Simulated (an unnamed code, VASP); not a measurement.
# Two plane-wave programs on TiSe2

Contents of INCAR:

```
PREC = Accurate ; ENCUT = 500
EDIFF = 1E-6 ; ISMEAR = -1
SIGMA = 0.05 ; LREAL = F
LASPH = T ; NELM = 120
ALGO = Normal ; ISIF = 2
LWAVE = F ; LCHARG = F
GGA = B5 ; ALDAX = 1.0
AGGAX = 1.0 ; AGGAC = 1.0
ALDAC = 0.0 ; NBANDS = 19
GGA_COMPAT = F
```

The input KPOINTS:

```
Automatic mesh
0
Gamma
  9 9 5
```

The input POSCAR:

```
TiSe2
1.0
    3.4638164804      0.0000000000      0.0000000000
   -1.7319082402      2.9997530661      0.0000000000
    0.0000000000      0.0000000000      5.8814349967
Se Ti
2 1
Direct
    0.6666666667      0.3333333333      0.7448000000
    0.3333333333      0.6666666667      0.2552000000
    0.0000000000      0.0000000000      0.0000000000
```

input.yaml

```yaml
crystal:
  lattice:
    - [3.4638164804, 0.0, 0.0]
    - [-1.7319082402, 2.9997530661, 0.0]
    - [0.0, 0.0, 5.8814349967]
  atoms:
    - { symbol: Se, position: [0.6666666667, 0.3333333333, 0.7448] }
    - { symbol: Se, position: [0.3333333333, 0.6666666667, 0.2552] }
    - { symbol: Ti, position: [0.0, 0.0, 0.0] }
hamiltonian:
  xc: blyp
  pseudopotentials: { kind: paw }
kpoints:
  mp_grid: { grid: [9, 9, 5] }
scf:
  occupations: { method: fermi_dirac, width: 0.05 }
output:
  forces: true
  stress: true
  eigenvalues: true
```

Alike in both runs: task single point; functional BLYP; k mesh 9 × 9 × 5; occupations fermi-dirac, width 0.05 eV; no spin polarisation.

```csv
,VASP,unnamed code
version,VASP 6.6.1,unnamed code
potentials or method,"VASP PAW PBE potentials, release 64 (Se, Ti_sv)",unnamed-code PAW
plane-wave cutoff (eV),500,420
valence electrons in the cell,24,44
```

|  | VASP | unnamed code | unnamed code less VASP |
| --- | --- | --- | --- |
| gap on the k mesh at the Fermi level (eV) | none | none | - |
| pressure (GPa) | 12.8 | 12.5 | -0.33 |
| traceless stress, the component that is largest in VASP (GPa) | -0.14 | -0.16 | -0.025 |
| rms of the force components (eV/Å) | 0.422 | 0.400 | -0.0218 |

VASP's potentials were made for PBE, not for BLYP. Atom by atom the forces differ by 0.022 eV/Å (rms over components). A gap of «none» marks a metal or a gap that the smearing closes. VASP's potentials hold 24 valence electrons a cell and the unnamed code's 44, so a difference there can come from the potentials and not from the codes.

Run times:

- unnamed code: 1.8 s of wall time on 2 threads of an Arm Neoverse V2, started by `dft run input.yaml --threads 2 --pin off --max-ram 5120MiB --backend cpu --events-out ev --progress --plain --runs-dir out`.

Each time is that of a single run on a shared host, so it is rough. A run may also have computed things that aren't shown. The unnamed code was a development build. These times show the scale of the cost.
